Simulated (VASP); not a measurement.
# Al18O in VASP: relaxation of the atoms with PBE

Aim: the relaxation of the atoms of Al18O with PBE.

Everything below comes from runs of VASP 6.6.1. Logs are shortened: lines on timing, memory, paths and dates and some standing lists are left out, and cuts for length are marked.

## 1. The cell of the first run

The cell holds a slab with vacuum, 19 atoms: a = 12.150 Å, b = 5.728 Å, c = 14.864 Å, α = 90.00°, β = 90.00°, γ = 90.00°.

## 2. Relaxation of the atoms, PBE

The input, INCAR:

```
SYSTEM = Al18O
ALGO = Normal
EDIFF = 1E-7
EDIFFG = -0.03
ENCUT = 520
GGA = PE
IBRION = 2
ISIF = 2
ISMEAR = 0
KPAR = 2
LASPH = .True.
LCHARG = .False.
LREAL = Auto
LWAVE = .False.
NELM = 60
NSW = 80
PREC = Accurate
SIGMA = 0.05
```

The input, KPOINTS:

```
k-points
0
Gamma
  2 4 1
  0 0 0
```

The input, POSCAR:

```
Al18O
1.0
   12.1500000000      0.0000000000      0.0000000000
    0.0000000000      5.7275650000      0.0000000000
    0.0000000000      0.0000000000     14.8637820000
Al O
18 1
Selective dynamics
Direct
    0.0000000000      0.0000000000      0.0672776000  F F F
    0.3333333000      0.0000000000      0.0672776000  F F F
    0.6666667000      0.0000000000      0.0672776000  F F F
    0.0000000000      0.5000000000      0.0672776000  F F F
    0.3333333000      0.5000000000      0.0672776000  F F F
    0.6666667000      0.5000000000      0.0672776000  F F F
    0.1666667000      0.2500000000      0.1636119000  T T T
    0.5000000000      0.2500000000      0.1636119000  T T T
    0.8333333000      0.2500000000      0.1636119000  T T T
    0.1666667000      0.7500000000      0.1636119000  T T T
    0.5000000000      0.7500000000      0.1636119000  T T T
    0.8333333000      0.7500000000      0.1636119000  T T T
    0.0000000000      0.0000000000      0.2599461000  T T T
    0.3333333000      0.0000000000      0.2599461000  T T T
    0.6666667000      0.0000000000      0.2599461000  T T T
    0.0000000000      0.5000000000      0.2599461000  T T T
    0.3333333000      0.5000000000      0.2599461000  T T T
    0.6666667000      0.5000000000      0.2599461000  T T T
    0.4500577000      0.3486181000      0.3238599000  T T T
```

Potentials or basis: VASP PAW PBE potentials, release 64 (Al, O).

On the command line:

```
$ cat potpaw_PBE.64/Al/POTCAR potpaw_PBE.64/O/POTCAR > POTCAR
$ mpirun -np 2 vasp_std > vasp.out
```

OUTCAR:

```text
SYSTEM = Al18O
   EDIFF = 1E-7
   EDIFFG = -0.03
   ENCUT = 520
   GGA = PE
   IBRION = 2
   ISIF = 2
   ISMEAR = 0
   LASPH = .True.
   LREAL = Auto
   NELM = 60
   NSW = 80
   PREC = Accurate

 ion  position               nearest neighbor table
   1  0.000  0.000  0.067-   4 2.86   4 2.86  13 2.86  10 2.86  12 2.86   7 2.86   9 2.86
   2  0.333  0.000  0.067-   7 2.86  10 2.86   5 2.86   5 2.86  14 2.86   8 2.86  11 2.86
   3  0.667  0.000  0.067-   9 2.86  12 2.86   6 2.86   6 2.86  15 2.86  11 2.86   8 2.86
   4  0.000  0.500  0.067-   1 2.86   1 2.86  16 2.86  10 2.86  12 2.86   7 2.86   9 2.86
   5  0.333  0.500  0.067-   7 2.86  10 2.86   2 2.86   2 2.86  17 2.86   8 2.86  11 2.86
   6  0.667  0.500  0.067-   9 2.86  12 2.86   3 2.86   3 2.86  18 2.86  11 2.86   8 2.86
   7  0.167  0.250  0.164-  14 2.86  17 2.86   2 2.86   5 2.86  16 2.86  13 2.86  10 2.86  10 2.86
                             4 2.86   1 2.86
   8  0.500  0.250  0.164-  19 2.52  15 2.86  17 2.86  18 2.86  14 2.86  11 2.86  11 2.86   6 2.86
                             2 2.86   3 2.86   5 2.86
   9  0.833  0.250  0.164-  15 2.86  18 2.86   3 2.86   6 2.86  16 2.86  13 2.86  12 2.86  12 2.86
                             4 2.86   1 2.86
  10  0.167  0.750  0.164-  14 2.86  17 2.86   2 2.86   5 2.86  16 2.86  13 2.86   7 2.86   7 2.86
                             4 2.86   1 2.86
  11  0.500  0.750  0.164-  14 2.86  15 2.86  17 2.86  18 2.86   8 2.86   8 2.86   5 2.86   6 2.86
                             2 2.86   3 2.86
  12  0.833  0.750  0.164-  15 2.86  18 2.86   3 2.86   6 2.86  16 2.86  13 2.86   9 2.86   9 2.86
[... 4 lines left out ...]
  15  0.667  0.000  0.260-   9 2.86  12 2.86  11 2.86   8 2.86  18 2.86  18 2.86   3 2.86
  16  0.000  0.500  0.260-   7 2.86   9 2.86  10 2.86  12 2.86  13 2.86  13 2.86   4 2.86
  17  0.333  0.500  0.260-  19 1.91  10 2.86   7 2.86  11 2.86   8 2.86  14 2.86  14 2.86   5 2.86

  18  0.667  0.500  0.260-   9 2.86  12 2.86  11 2.86   8 2.86  15 2.86  15 2.86   6 2.86
  19  0.450  0.349  0.324-  17 1.91   8 2.52  14 2.63

  LATTYP: Found a simple orthorhombic cell.
 ALAT       =     5.7275650000
 B/A-ratio  =     2.1213203167
 C/A-ratio  =     2.5951310897

  Lattice vectors:

 A1 = (   0.0000000000,  -5.7275650000,   0.0000000000)
 A2 = (  12.1500000000,   0.0000000000,   0.0000000000)
 A3 = (   0.0000000000,   0.0000000000,  14.8637820000)

Analysis of symmetry for initial positions (statically):
=====================================================================
 Subroutine PRICEL returns:
 Original cell was already a primitive cell.

 Routine SETGRP: Setting up the symmetry group for a
 simple orthorhombic supercell.

 Subroutine GETGRP returns: Found  1 space group operations
 (whereof  1 operations were pure point group operations)
 out of a pool of  8 trial point group operations.

The static configuration has the point symmetry C_1 .

Analysis of symmetry for dynamics (positions and initial velocities):
=====================================================================
 Subroutine PRICEL returns:
 Original cell was already a primitive cell.

 Routine SETGRP: Setting up the symmetry group for a
 simple orthorhombic supercell.

 Subroutine GETGRP returns: Found  1 space group operations
 (whereof  1 operations were pure point group operations)
 out of a pool of  8 trial point group operations.

The dynamic configuration has the point symmetry C_1 .

Analysis of constrained symmetry for selective dynamics:
=====================================================================
 Subroutine PRICEL returns:
 Original cell was already a primitive cell.

 Routine SETGRP: Setting up the symmetry group for a
 simple orthorhombic supercell.

 Subroutine GETGRP returns: Found  1 space group operations
 (whereof  1 operations were pure point group operations)
 out of a pool of  8 trial point group operations.

The constrained configuration has the point symmetry C_1 .

 Subroutine INISYM returns: Found  1 space group operations
 (whereof  1 operations are pure point group operations),
 and found     1 'primitive' translations

----------------------------------------------------------------------------------------

                                     Primitive cell

  volume of cell :    1034.3693

[... 32 lines left out ...]
                 2           2
                 3           3
                 4           4
                 5           5
                 6           6
[... 11 lines left out ...]
                18          18
                19          19

----------------------------------------------------------------------------------------

 KPOINTS: k-points

Automatic generation of k-mesh.
 Grid dimensions read from file:
 generate k-points for:    2    4    1

 Generating k-lattice:

  Cartesian coordinates                     Fractional coordinates (reciprocal lattice)
     0.041152263  0.000000000  0.000000000     0.500000000  0.000000000  0.000000000
     0.000000000  0.043648566  0.000000000     0.000000000  0.250000000  0.000000000
     0.000000000  0.000000000  0.067277628     0.000000000  0.000000000  1.000000000

  Length of vectors
     0.041152263  0.043648566  0.067277628

  Shift w.r.t. Gamma in fractional coordinates (k-lattice)
     0.000000000  0.000000000  0.000000000

 Subroutine IBZKPT returns following result:
 ===========================================

 Found      6 irreducible k-points:

 Following reciprocal coordinates:
            Coordinates               Weight
  0.000000  0.000000  0.000000      1.000000
  0.500000  0.000000  0.000000      1.000000
  0.000000  0.250000  0.000000      2.000000
  0.500000  0.250000  0.000000      2.000000
  0.000000  0.500000  0.000000      1.000000
  0.500000  0.500000  0.000000      1.000000
   k-points           NKPTS =      6   k-points in BZ     NKDIM =      6   number of bands    NBANDS=     40
   number of dos      NEDOS =    301   number of ions     NIONS =     19
   total plane-waves  NPLWV = 483840
   dimension x,y,z NGX =    90 NGY =   48 NGZ =  112
   dimension x,y,z NGXF=   180 NGYF=   96 NGZF=  224
   ions per type =              18   1
   NGX,Y,Z   is equivalent  to a cutoff of  12.31, 13.93, 12.53 a.u.
   NGXF,Y,Z  is equivalent  to a cutoff of  24.63, 27.86, 25.05 a.u.
 SYSTEM =  Al18O
   PREC   = accura    normal or accurate (medium, high low for compatibility)
   ISTART =      0    job   : 0-new  1-cont  2-samecut
   ICHARG =      2    charge: 1-file 2-atom 10-const
   ISPIN  =      1    spin polarized calculation?
   LNONCOLLINEAR =      F non collinear calculations
   LSORBIT =      F    spin-orbit coupling
   LASPH  =      T    aspherical Exc in radial PAW
   ENCUT  =  520.0 eV  38.22 Ry    6.18 a.u.  22.59 10.65 27.64*2*pi/ulx,y,z
   NELM   =     60;   NELMIN=  2; NELMDL= -5     # of ELM steps
   EDIFF  = 0.1E-06   stopping-criterion for ELM
   LREAL  =      T    real-space projection
   EDIFFG = -.3E-01   stopping-criterion for IOM
   NSW    =     80    number of steps for IOM
   IBRION =      2    ionic relax: 0-MD 1-quasi-New 2-CG
   NFREE  =      1    steps in history (QN), initial steepest desc. (CG)
   ISIF   =      2    stress and relaxation
   ISYM   =      2    0-nonsym 1-usesym 2-fastsym
   POTIM  = 0.5000    time-step for ionic-motion
   TEBEG  =    0.0;   TEEND  =   0.0 temperature during run
   PSTRESS=    0.0 pullay stress
   NELECT =      60.0000    total number of electrons
   NUPDOWN=      -1.0000    fix difference up-down
   EMIN   =  10.00;   EMAX   =-10.00  energy-range for DOS
   EFERMI =   0.00;   METHOD = LEGACY
   ISMEAR =     0;   SIGMA  =   0.05  broadening in eV -4-tet -1-fermi 0-gaus
   EFERMI_NEDOS =   21; number of points for ismear=-14 and -15
   IALGO  =     38    algorithm
   IMIX   =      4    mixing-type and parameters
     AMIX     =   0.40;   BMIX     =  1.00
     AMIX_MAG =   1.60;   BMIX_MAG =  1.00
  volume/ion in A,a.u.               =      54.44       367.38
  Fermi-wavevector in a.u.,A,eV,Ry     =   0.633724  1.197564  5.464180  0.401606
  Thomas-Fermi vector in A             =   1.697477
   LORBIT       =      0    0 simple, 1 ext, 2 COOP (PROOUT), +10 PAW based schemes
   GGA     = PE    functional components
   LHFCALC =     F    Hartree Fock is set to
   AEXX    =    0.0000 exact exchange contribution
   IVDW    =     0    specifies the selected vdW correction
   LEPSILON=     F    determine dielectric tensor
   LRPA    =     F    only Hartree local field effects (RPA)
 conjugate gradient relaxation of ions
 non-spin polarized calculation
 Gauss-broadening in eV      SIGMA  =   0.05
  energy-cutoff  :      520.00
  volume of cell :     1034.37
 maximum number of plane-waves:     27867
   NGX = 45   NGY = 21   NGZ = 55

--------------------------------------- Ionic step        1  -------------------------------------------

 number of electron      59.9999997 magnetization

 Free energy of the ion-electron system (eV)
  ---------------------------------------------------
  ext. energy  EPLUGINS =         0.00000000
  ---------------------------------------------------
  free energy    TOTEN  =       -66.11939754 eV

  energy without entropy =      -66.10915558  energy(sigma->0) =      -66.11427656

------------------------ aborting loop because EDIFF is reached ----------------------------------------

  FORCE on cell =-STRESS in cart. coord.  units (eV):
  Direction    XX          YY          ZZ          XY          YZ          ZX
  --------------------------------------------------------------------------------------
  -------------------------------------------------------------------------------------
  Total      -11.6796059    -26.0115172     -3.2162490      0.2101314     -0.5938081     -2.1700848
  in kB      -18.0910236    -40.2903125     -4.9817808      0.3254813     -0.9197739     -3.3613339
  external PRESSURE =     -21.1210390 kB  Pullay stress =       0.0000000 kB
[... 140 lines left out ...]
  FREE ENERGIE OF THE ION-ELECTRON SYSTEM (eV)
  ---------------------------------------------------
  free  energy   TOTEN  =       -66.5371488342 eV

  energy  without entropy=      -66.5258896282  energy(sigma->0) =      -66.53151923

[... ionic steps 4 to 30 ...]

--------------------------------------- Ionic step       31  -------------------------------------------

 number of electron      60.0000006 magnetization

------------------------ aborting loop because EDIFF is reached ----------------------------------------
[... 101 lines left out ...]
--------------------------------------- Ionic step       33  -------------------------------------------

 number of electron      60.0000004 magnetization

 Free energy of the ion-electron system (eV)
  ---------------------------------------------------
  ext. energy  EPLUGINS =         0.00000000
  ---------------------------------------------------
  free energy    TOTEN  =       -68.10631571 eV

  energy without entropy =      -68.09737012  energy(sigma->0) =      -68.10184291

 E-fermi :  -0.5722     XC(G=0):  -4.3594

 val. band max:       -0.5781609088   @ k =   0.5000   0.2500   0.0000
 cond. band min:      -0.2957358477   @ k =   0.0000   0.0000   0.0000
 fundamental gap:      0.2824250611
 Fermi energy:        -0.5721532684

 k-point     1 :       0.0000    0.0000    0.0000
  band No.  band energies     occupation
      1     -20.5842      2.00000
      2     -10.0472      2.00000
      3      -9.1867      2.00000
      4      -9.0161      2.00000
      5      -7.7631      2.00000
      6      -7.1646      2.00000
[... 293 lines left out ...]
  FREE ENERGIE OF THE ION-ELECTRON SYSTEM (eV)
  ---------------------------------------------------
  free  energy   TOTEN  =       -68.1063157089 eV

  energy  without entropy=      -68.0973701157  energy(sigma->0) =      -68.10184291

 reached required accuracy - stopping structural energy minimisation
```

It took 55 min on 2 MPI ranks of Intel Xeon 6975P-C (Granite Rapids), shared host; peak memory 1.1 GiB.

Results:

```
Free energy               : -68.1063 eV
Energy gained by relaxing : 104.6 meV/atom
Ionic steps               : 33
Band gap on the k mesh    : zero (bands 30 and 31 overlap by 1.04 eV)
```

Step by step:
| step | energy change (eV) | largest force on free atoms (eV/Å) | pressure (GPa) |
| --- | --- | --- | --- |
| 1 | 0.0000 | 3.0258 | -2.11 |
| 2 | -0.4153 | 1.6400 | -1.82 |
| 3 | -0.4178 | 1.7425 | -1.79 |
| 4 | -0.7526 | 1.9058 | -1.86 |
| 5 | -1.4949 | 1.6578 | -1.87 |
| 6 | -1.6790 | 1.6476 | -1.64 |
| 7 | -1.6794 | 1.6318 | -1.65 |
| 8 | -1.7823 | 1.7111 | -1.60 |
| 9 | -1.7981 | 1.2041 | -1.63 |
| 10 | -1.8676 | 0.4962 | -1.71 |
| 11 | -1.8686 | 0.3760 | -1.71 |
| 12 | -1.8967 | 0.3147 | -1.69 |
| 13 | -1.9331 | 0.2414 | -1.61 |
| 14 | -1.9493 | 0.1874 | -1.60 |
| 15 | -1.9549 | 0.3692 | -1.59 |
| 16 | -1.9649 | 0.1262 | -1.56 |
| 17 | -1.9666 | 0.1505 | -1.54 |
| 18 | -1.9712 | 0.1102 | -1.55 |
| 19 | -1.9753 | 0.1382 | -1.56 |
| 20 | -1.9755 | 0.1693 | -1.56 |
| 21 | -1.9789 | 0.1099 | -1.56 |
| 22 | -1.9794 | 0.1564 | -1.56 |
| 23 | -1.9822 | 0.0570 | -1.56 |
| 24 | -1.9827 | 0.0638 | -1.57 |
| 25 | -1.9827 | 0.0733 | -1.57 |
| 26 | -1.9839 | 0.0570 | -1.57 |
| 27 | -1.9852 | 0.0341 | -1.58 |
| 28 | -1.9841 | 0.0832 | -1.59 |
| 29 | -1.9854 | 0.0474 | -1.58 |
| 30 | -1.9861 | 0.0600 | -1.57 |
| 31 | -1.9861 | 0.0720 | -1.57 |
| 32 | -1.9867 | 0.0374 | -1.57 |
| 33 | -1.9869 | 0.0216 | -1.57 |

Final structure:
```
Al O
1.0
    12.15000    0.00000    0.00000
     0.00000    5.72757    0.00000
     0.00000    0.00000   14.86378
Al O
18 1
Direct
  0.00000 0.00000 0.06728
  0.33333 0.00000 0.06728
  0.66667 0.00000 0.06728
  0.00000 0.50000 0.06728
  0.33333 0.50000 0.06728
  0.66667 0.50000 0.06728
  0.16609 0.25106 0.15800
  0.49618 0.25308 0.18207
  0.83518 0.25162 0.16786
  0.16555 0.75065 0.15572
  0.49931 0.75351 0.15888
  0.83278 0.75144 0.16039
  0.00369 0.00217 0.25955
  0.32607 0.98005 0.25797
  0.67035 0.00170 0.26114
  0.00369 0.50257 0.25961
  0.32715 0.52995 0.25784
  0.67010 0.50510 0.26115
  0.39668 0.25455 0.28434
```

Levels at points of the mesh, in eV from the Fermi level:
| k point | band 26 | band 27 | band 28 | band 29 | band 30 | band 31 | band 32 | band 33 | band 34 | band 35 |
| --- | --- | --- | --- | --- | --- | --- | --- | --- | --- | --- |
| (0.00, 0.00, 0.00) | -1.32 | -1.17 | -1.16 | -0.98 | -0.87 | -0.53 | -0.44 | 0.28 | 0.29 | 1.02 |
| (0.50, 0.00, 0.00) | -1.19 | -1.02 | -0.84 | -0.66 | -0.13 | 0.34 | 0.42 | 0.48 | 0.70 | 0.79 |
| (0.00, 0.50, 0.00) | -0.47 | -0.43 | -0.42 | -0.33 | -0.33 | 0.35 | 0.38 | 0.48 | 1.07 | 1.21 |
| (0.50, 0.50, 0.00) | -0.81 | -0.68 | -0.31 | -0.04 | 0.52 | 0.53 | 0.63 | 0.82 | 0.82 | 1.12 |

Caveat: there is no dipole correction, which matters where the two faces differ.

The gap in the log of VASP goes by the Fermi energy; the results here count the filled bands.